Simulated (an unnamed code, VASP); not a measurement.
## Si5Mo2: VASP beside the unnamed code

INCAR

```
PREC     = Accurate       # precision mode
ENCUT    = 500            # plane-wave cutoff, eV
EDIFF    = 1E-7           # SCF threshold, eV
ISMEAR   = 0              # smearing method
SIGMA    = 0.2            # smearing width, eV
LREAL    = False          # projectors in reciprocal space
LASPH    = True           # aspherical terms in the spheres
NELM     = 120            # most SCF steps
ALGO     = Normal         # electronic algorithm
ISIF     = 3              # what is computed and relaxed
LWAVE    = False          # write WAVECAR
LCHARG   = False          # write CHGCAR
GGA      = PE             # functional
IBRION   = 2              # ionic algorithm
NSW      = 36             # ionic steps
EDIFFG   = -0.08          # ionic threshold
GGA_COMPAT= False        
NELMIN   = 4
```

KPOINTS

```
Automatic mesh
0
Gamma
  5 5 1
```

Contents of POSCAR:

```
Si5Mo2
1.0
    3.7500000000      0.0000000000      0.0000000000
   -1.8750000000      3.2475952600      0.0000000000
    0.0000000000      0.0000000000     17.5000000000
Si Mo
10 4
Direct
    0.0000000000      0.0000000000      0.5000000000
    0.6666666700      0.3333333300      0.4720000000
    0.3333333300      0.6666666700      0.5280000000
    0.0000000000      0.0000000000      0.0000000000
    0.6666666700      0.3333333300      0.0280000000
    0.3333333300      0.6666666700      0.9720000000
    0.0000000000      0.0000000000      0.7500000000
    0.3333000000      0.6666400000      0.7500000000
    0.0000000000      0.0000000000      0.2500000000
    0.6667000000      0.3333600000      0.2500000000
    0.6666666700      0.3333333300      0.8610000000
    0.6666666700      0.3333333300      0.6390000000
    0.3333333300      0.6666666700      0.3610000000
    0.3333333300      0.6666666700      0.1390000000
```

Input for the unnamed code:

```yaml
crystal:
  lattice:
    - [3.75, 0.0, 0.0]
    - [-1.875, 3.24759526, 0.0]
    - [0.0, 0.0, 17.5]
  atoms:
    - { symbol: Si, position: [0.0, 0.0, 0.5] }
    - { symbol: Si, position: [0.66666667, 0.33333333, 0.472] }
    - { symbol: Si, position: [0.33333333, 0.66666667, 0.528] }
    - { symbol: Si, position: [0.0, 0.0, 0.0] }
    - { symbol: Si, position: [0.66666667, 0.33333333, 0.028] }
    - { symbol: Si, position: [0.33333333, 0.66666667, 0.972] }
    - { symbol: Si, position: [0.0, 0.0, 0.75] }
    - { symbol: Si, position: [0.3333, 0.66664, 0.75] }
    - { symbol: Si, position: [0.0, 0.0, 0.25] }
    - { symbol: Si, position: [0.6667, 0.33336, 0.25] }
    - { symbol: Mo, position: [0.66666667, 0.33333333, 0.861] }
    - { symbol: Mo, position: [0.66666667, 0.33333333, 0.639] }
    - { symbol: Mo, position: [0.33333333, 0.66666667, 0.361] }
    - { symbol: Mo, position: [0.33333333, 0.66666667, 0.139] }
basis:
  ecutwfc: 420
kpoints:
  mp_grid: { grid: [5, 5, 1] }
hamiltonian:
  xc: pbe
scf:
  occupations: { method: gaussian, width: 0.2 }
  lower_state_search: "off"
output:
  forces: true
  stress: true
  eigenvalues: true
relax:
  adjacent_minimum: "off"
  f_tol: 0.08
  max_steps: 16
  cell: { stress_tol: 0.8 }
```

Alike in both runs: task relaxation of cell and atoms; functional PBE; k mesh 5 × 5 × 1; occupations gaussian, width 0.2 eV; no spin polarisation.

|  | VASP | unnamed code |
| --- | --- | --- |
| version | VASP 6.6.1 | unnamed code |
| potentials or method | VASP PAW PBE potentials, release 64 (Si, Mo_sv) | scalar-relativistic, plane waves, PAW |
| plane-wave cutoff (eV) | 500 | 420 |
| valence electrons in the cell | 96 | 96 |

The unnamed code gave:

- gap on the k mesh at the Fermi level, each at its own relaxed structure (eV): none
- relaxed volume (Å³/atom): 14.13
- relaxed length of the cell vector where the two differ most in proportion (Å): 12.791

Which values does VASP return?

gap on the k mesh at the Fermi level, each at its own relaxed structure (eV): none; relaxed volume (Å³/atom): 14.11; relaxed length of the cell vector where the two differ most in proportion (Å): 12.754.

A gap of «none» marks a metal or a gap that the smearing closes. The unnamed code's warnings: near symmetry operation missed by atoms.

The k mesh is coarse, so the values compare programs but aren't converged.

Run times:

|  | VASP | unnamed code |
| --- | --- | --- |
| wall time | not given | 89 s |
| run on | 1 core | 1 thread |
| processor | virtual AMD Turin | Intel Xeon Platinum 8488C (Sapphire Rapids) |
| launch command | `mpirun -np 1 vasp_std > vasp.out` | `dft run input.yaml --threads 1 --pin off --max-ram 2560MiB --backend cpu --events-out ev --progress --plain --runs-dir out` |

Each time is that of a single run on a shared host, so it is rough. The unnamed code's time covers its whole relaxation, of 10 steps. The unnamed code was a development build. These times show the scale of the cost.
